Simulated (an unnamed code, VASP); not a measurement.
Two plane-wave programs on CdSe

File POSCAR:

```
CdSe
1.0
    4.0835749185      0.0000000000      0.0000000000
   -2.0417874593      3.5364796177      0.0000000000
    0.0000000000      0.0000000000      6.8398200000
Cd Se
2 2
Direct
    0.6666666667      0.3333333333      0.0000000000
    0.3333333333      0.6666666667      0.5000000000
    0.6666666667      0.3333333333      0.3750000000
    0.3333333333      0.6666666667      0.8750000000
```

The input INCAR.step1:

```
SYSTEM = CdSe
  PREC = Accurate
  ENCUT = 520
  ISMEAR = 0
  SIGMA = 0.05
  LREAL = .FALSE.
  LASPH = .TRUE.
  NELM = 80
  NBANDS = 26
  GGA = PE
  ALGO = Normal
  EDIFF = 1E-4
  LWAVE = .TRUE.
  LCHARG = .FALSE.
```

The input INCAR.step2:

```
SYSTEM = CdSe
  PREC = Accurate
  ENCUT = 520
  EDIFF = 1E-6
  ISMEAR = 0
  SIGMA = 0.05
  LREAL = .FALSE.
  LASPH = .TRUE.
  NELM = 80
  ALGO = Normal
  ISIF = 2
  LWAVE = .FALSE.
  LCHARG = .FALSE.
  METAGGA = R2SCAN
  LMIXTAU = .TRUE.
  NBANDS = 26
  ISTART = 1
```

KPOINTS

```
Automatic mesh
0
G
  6 6 4
  0 0 0
```

Input for the unnamed code:

```yaml
crystal:
  lattice:
    - [4.0835749185, 0.0, 0.0]
    - [-2.0417874593, 3.5364796177, 0.0]
    - [0.0, 0.0, 6.83982]
  atoms:
    - { symbol: Cd, position: [0.6666666667, 0.3333333333, 0.0] }
    - { symbol: Cd, position: [0.3333333333, 0.6666666667, 0.5] }
    - { symbol: Se, position: [0.6666666667, 0.3333333333, 0.375] }
    - { symbol: Se, position: [0.3333333333, 0.6666666667, 0.875] }
basis:
  ecutwfc: 500
kpoints:
  mp_grid: { grid: [6, 6, 4] }
hamiltonian:
  xc: r2scan
scf:
  occupations: { method: gaussian, width: 0.05 }
output:
  forces: true
  stress: true
  eigenvalues: true
```

Change from the starting cell: strain -0.050 along x and y, -0.025 along z, atoms carried along.

Alike in both runs: task single point; functional r2SCAN; k mesh 6 × 6 × 4; occupations gaussian, width 0.05 eV; no spin polarisation.

|  | VASP | unnamed code |
| --- | --- | --- |
| version | VASP 6.6.1 | unnamed code |
| potentials or method | VASP PAW PBE potentials, release 64 (Cd, Se) | scalar-relativistic, plane waves, PAW |
| plane-wave cutoff (eV) | 520 | 500 |
| valence electrons in the cell | 36 | 72 |

|  | VASP | unnamed code | unnamed code less VASP |
| --- | --- | --- | --- |
| gap on the k mesh at the Fermi level (eV) | 1.40 | 1.40 | +0.004 |
| least direct gap on the mesh (eV) | 1.40 | 1.40 | +0.004 |
| pressure (GPa) | 12.0 | 11.5 | -0.51 |
| traceless stress, the component that is largest in VASP (GPa) | -2.47 | -2.42 | +0.044 |
| rms of the force components (eV/Å) | 0.204 | 0.197 | -0.0061 |

VASP's potentials were made for PBE, not for r2SCAN. Atom by atom the forces differ by 0.006 eV/Å (rms over components). With one functional, cell and mesh, what is left measures potentials, basis and numerics. VASP's potentials hold 36 valence electrons a cell and the unnamed code's 72, so a difference there can come from the potentials and not from the codes.

Time and hardware:

- unnamed code: 15 s of wall time on 1 thread of an Arm Neoverse V2, started by `dft run input.yaml --threads 1 --pin off --max-ram 2560MiB --backend cpu --events-out ev --progress --plain --runs-dir out`.

Each run was timed once on a host shared with other jobs, which can slow it. A run may also have computed things that aren't shown. The unnamed code was a development build. These times show the scale of the cost.
